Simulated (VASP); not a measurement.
Set up this calculation in VASP 6.6.1, as the native input.

* Task: single point
* Functional: LDA
* Potentials or basis: VASP PAW LDA potentials, release 64 (Cu, Pd)
* Cutoff: 600 eV
* k mesh: 14 × 14 × 14
* Occupations: fermi-dirac, width 0.15 eV
* Spin: no spin polarisation
* Dipole correction: no
* Further INCAR settings: ALGO = Normal; EDIFF = 1e-06; NBANDS = 18

The structure of CuPd lies in POSCAR:

```
CuPd
1.0
    2.8391293436      0.0000000000      0.0000000000
    0.0000000000      2.8391293436      0.0000000000
    0.0000000000      0.0000000000      2.8391293436
Cu Pd
1 1
Direct
    0.0000000000      0.0000000000      0.0000000000
    0.5000000000      0.5000000000      0.5000000000
```

The input as run:

INCAR

```
PREC = Accurate ; ENCUT = 600
EDIFF = 1E-6 ; ISMEAR = -1
SIGMA = 0.15 ; LREAL = False
LASPH = True ; NELM = 120
ALGO = Normal ; ISIF = 2
LWAVE = False ; LCHARG = False
NBANDS = 18 ; GGA_COMPAT = False
```

KPOINTS

```
Automatic mesh
0
Gamma
  14 14 14
```

Potentials or basis: VASP PAW LDA potentials, release 64 (Cu, Pd).

Command:

```sh
$ cat potpaw_LDA.64/Cu/POTCAR potpaw_LDA.64/Pd/POTCAR > POTCAR
$ mpirun -np 1 vasp_std > vasp.out
```

It gave:

| Item | Value |
| --- | --- |
| Pressure | 25.8 GPa |
| Band gap on the k mesh | zero (an odd number of electrons rules out a gap without spin polarisation) |

Caveat: the cell stands under pressure.

Run time: 26 s on 1 thread of Intel Xeon 8481C, with other jobs on the host, peak memory 0.18 GiB.
